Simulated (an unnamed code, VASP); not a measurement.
## Pt3SI in VASP and in the unnamed code

File INCAR:

```
PREC = Accurate ; ENCUT = 520
EDIFF = 1E-6 ; ISMEAR = 0
SIGMA = 0.1243 ; LREAL = F
LASPH = T ; NELM = 80
ALGO = Normal ; ISIF = 2
LWAVE = F ; LCHARG = T
GGA = PE ; LELF = T
LVHAR = T ; NBANDS = 30
```

Contents of KPOINTS:

```
Automatic mesh
0
Gamma
  4 4 4
```

The input POSCAR:

```
Pt3SI
1.0
    4.6379280000      0.0000000000      0.0000000000
    0.0000000000      4.6379280000      0.0000000000
    0.0000000000      0.0000000000      4.6379280000
Pt I S
3 1 1
Direct
    0.5150000000      0.3990000000      0.0160000000
    0.0160000000      0.5150000000      0.3990000000
    0.3990000000      0.0160000000      0.5150000000
    0.0000000000      0.0000000000      0.0000000000
    0.5360000000      0.5360000000      0.5360000000
```

Input for the unnamed code:

```yaml
crystal:
  lattice:
    - [4.637928, 0.0, 0.0]
    - [0.0, 4.637928, 0.0]
    - [0.0, 0.0, 4.637928]
  atoms:
    - { symbol: Pt, position: [0.515, 0.399, 0.016] }
    - { symbol: Pt, position: [0.016, 0.515, 0.399] }
    - { symbol: Pt, position: [0.399, 0.016, 0.515] }
    - { symbol: I, position: [0.0, 0.0, 0.0] }
    - { symbol: S, position: [0.536, 0.536, 0.536] }
  symmetry: { tolerance: 0.0003 }
kpoints:
  mp_grid: { grid: [4, 4, 4], shift: [0, 0, 0] }
magnetization:
  spin_polarized: false
scf:
  occupations: { method: gaussian, width: 0.1243 }
hamiltonian:
  pseudopotentials: { kind: paw }
  xc: pbe
basis:
  ecutwfc: 420
output:
  forces: true
  stress: true
  eigenvalues: true
```

Alike in both runs: task single point; functional PBE; k mesh 4 × 4 × 4; occupations gaussian, width 0.1243 eV; no spin polarisation.

|  | VASP | unnamed code |
| --- | --- | --- |
| version | VASP 6.6.1 | unnamed code |
| potentials or method | VASP PAW PBE potentials, release 64 (Pt, I, S) | PAW plane waves |
| plane-wave cutoff (eV) | 520 | 420 |
| valence electrons in the cell | 43 | 77 |

```csv
,VASP,unnamed code,unnamed code less VASP
gap on the k mesh at the Fermi level (eV),none,none,-
pressure (GPa),-1.4,-1.3,+0.15
"traceless stress, the component that is largest in VASP (GPa)",-0.78,-0.78,+0.001
rms of the force components (eV/Å),0.555,0.544,-0.0106
```

Atom by atom the forces differ by 0.012 eV/Å (rms over components). A gap of «none» marks a metal or a gap that the smearing closes. VASP's potentials hold 43 valence electrons a cell and the unnamed code's 77, so a difference there can come from the potentials and not from the codes.

Neither program's run includes spin-orbit coupling.

Run times:

- unnamed code: 5.2 s of wall time on 1 thread of an Arm Neoverse V2, started by `dft run input.yaml --threads 1 --pin off --max-ram 2560MiB --backend cpu --events-out ev --progress --plain --runs-dir out`.

Each time is that of a single run on a shared host, so it is rough. A run may also have computed things that aren't shown. The unnamed code was a development build. These times show the scale of the cost.
